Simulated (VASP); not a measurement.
A run of VASP 6.6.1 is set up as follows.

File INCAR:

```
PREC = Accurate ; ENCUT = 520
EDIFF = 1E-6 ; ISMEAR = 0
SIGMA = 0.05 ; LREAL = False
LASPH = True ; NELM = 100
ALGO = Normal ; ISIF = 2
LWAVE = False ; LCHARG = True
GGA = CA ; LELF = True
LVHAR = True ; NBANDS = 15
```

Contents of KPOINTS:

```
regular mesh
0
Gamma
  6 6 6
```

Contents of POSCAR:

```
CsCl
1.0
   -0.3705391844      3.3348526595      3.3348526595
    3.3348526595     -0.3705391844      3.3348526595
    3.3348526595      3.3348526595     -0.3705391844
Cs Cl
1 1
Direct
    0.0000000000      0.0000000000      0.0000000000
    0.5000000000      0.5000000000      0.5000000000
```

Potentials or basis: VASP PAW LDA potentials, release 64 (Cs_sv, Cl).

Command:

```console
$ cat potpaw_LDA.64/Cs_sv/POTCAR potpaw_LDA.64/Cl/POTCAR > POTCAR
$ mpirun -np 1 vasp_std > vasp.out
```

Q: What does it give for the band gap on the k mesh?

A: 4.35 eV, direct.

Q: What does it give for the pressure?

A: -1.9 GPa.

Stress tensor (GPa, compression positive):
```
-1.91  0.38  0.38
 0.38 -1.91  0.38
 0.38  0.38 -1.91
```

Caveat: spin-orbit coupling is left out, which moves the levels of the heavy elements.

Time and hardware: the LDA single point behind this (2 atoms in its input) took 12 s of wall time on one MPI rank of Intel Xeon 6975P-C (Granite Rapids). The host was shared with other jobs.
